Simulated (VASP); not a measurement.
# YBe: relaxation of cell and atoms with PBE

YBe:

```
Y Be
1.0
     0.00000    2.83634    2.83634
     2.83634    0.00000    2.83634
     2.83634    2.83634    0.00000
Y Be
1 1
Cartesian
  0.0000 0.0000 0.0000
  2.8363 2.8363 2.8363
```

```
Program                : VASP 6.6.1
Task                   : relaxation of cell and atoms
Functional             : PBE
Potentials or basis    : VASP PAW PBE potentials, release 64 (Y_sv, Be)
Cutoff                 : 600 eV
k mesh                 : 16 × 16 × 16
Occupations            : gaussian, width 0.1 eV
Spin                   : no spin polarisation
Dipole correction      : no
Further INCAR settings : ALGO = Fast; EDIFF = 1e-06; IBRION = 2; EDIFFG = -0.01; NSW = 100; ISIF = 3
```

```
Relaxed volume                        : 23.02 Å³/atom
Relaxed cell                          : a = 4.023 Å, b = 4.023 Å, c = 4.023 Å, α = 60.00°, β = 60.00°, γ = 60.00°
Space group after relaxing (to 0.1 Å) : Fm-3m (No. 225)
Energy gained by relaxing             : 0.2 meV/atom
Ionic steps                           : 2
Pressure after relaxing               : 0.0 GPa
Band gap on the k mesh                : zero (an odd number of electrons rules out a gap without spin polarisation)
```

Step by step:
| step | energy change (eV) | largest force (eV/Å) | pressure (GPa) | volume (Å³) |
| --- | --- | --- | --- | --- |
| 1 | 0.0000 | 0.0000 | 0.42 | 45.64 |
| 2 | -0.0004 | 0.0000 | 0.00 | 46.04 |

Final structure:
```
Y Be
1.0
     0.00000    2.84459    2.84459
     2.84459    0.00000    2.84459
     2.84459    2.84459    0.00000
Y Be
1 1
Direct
  0.00000 0.00000 0.00000
  0.50000 0.50000 0.50000
```

Levels at points of the mesh, in eV from the Fermi level:
| k point | band 5 | band 6 | band 7 | band 8 | band 9 | band 10 |
| --- | --- | --- | --- | --- | --- | --- |
| (0.00, 0.00, 0.00) | -5.61 | 1.89 | 1.89 | 1.89 | 2.92 | 2.95 |
| (0.50, 0.00, 0.00) | -2.64 | -2.20 | 0.08 | 0.08 | 4.20 | 4.20 |
| (0.50, 0.50, 0.00) | -3.16 | -0.65 | -0.02 | 2.21 | 2.21 | 3.95 |

It took 98 s on 1 thread of AMD EPYC 9R45 96-Core Processor (Zen 5), on a shared host, peak memory 0.26 GiB.
